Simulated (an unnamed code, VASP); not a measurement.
One calculation of Bi2TeSe2, two programs

```xyz
5
Lattice="2.0915 1.2075 9.7123 -2.0915 1.2075 9.7123 0.0000 -2.4151 9.7123" Properties=species:S:1:pos:R:3 pbc="T T T"
Bi    0.0000    0.0000   17.5387
Bi    0.0000    0.0000   11.5983
Te    0.0000    0.0000    0.0000
Se    0.0000    0.0000   22.9716
Se    0.0000    0.0000    6.1654
```

Alike in both runs: task single point; functional PBEsol; k mesh 7 × 7 × 7; occupations fermi-dirac, width 0.05 eV; no spin polarisation.

|  | VASP | unnamed code |
| --- | --- | --- |
| version | VASP 6.6.1 | unnamed code |
| potentials or method | VASP PAW PBE potentials, release 64 (Bi_d, Te, Se) | unnamed-code PAW |
| plane-wave cutoff (eV) | 520 | 420 |
| valence electrons in the cell | 48 | 78 |

```tsv
	VASP	unnamed code	unnamed code less VASP
gap on the k mesh at the Fermi level (eV)	0.43	0.43	-0.003
least direct gap on the mesh (eV)	0.43	0.43	-0.003
pressure (GPa)	1.9	1.9	-0.03
traceless stress, the component that is largest in VASP (GPa)	0.19	0.19	-0.003
rms of the force components (eV/Å)	0.683	0.686	+0.0024
```

VASP's potentials were made for PBE, not for PBEsol. Atom by atom the forces differ by 0.005 eV/Å (rms over components). VASP's potentials hold 48 valence electrons a cell and the unnamed code's 78, so a difference there can come from the potentials and not from the codes.

Neither program's run includes spin-orbit coupling. Noted on the unnamed code's run: odd divisions of the mesh miss points on the zone boundary, where band edges often lie, so the gap on the mesh can be too wide.

Time and hardware:

- unnamed code: 11 s of wall time on 1 thread of an Intel Xeon at 2.3 GHz, started by `dft run input.yaml --threads 1 --pin off --max-ram 3584MiB --backend cpu --events-out ev --progress --plain --runs-dir out`.

Each run was timed once on a host shared with other jobs, which can slow it. A run may also have computed things that aren't shown. The unnamed code was a development build. These times show the scale of the cost.
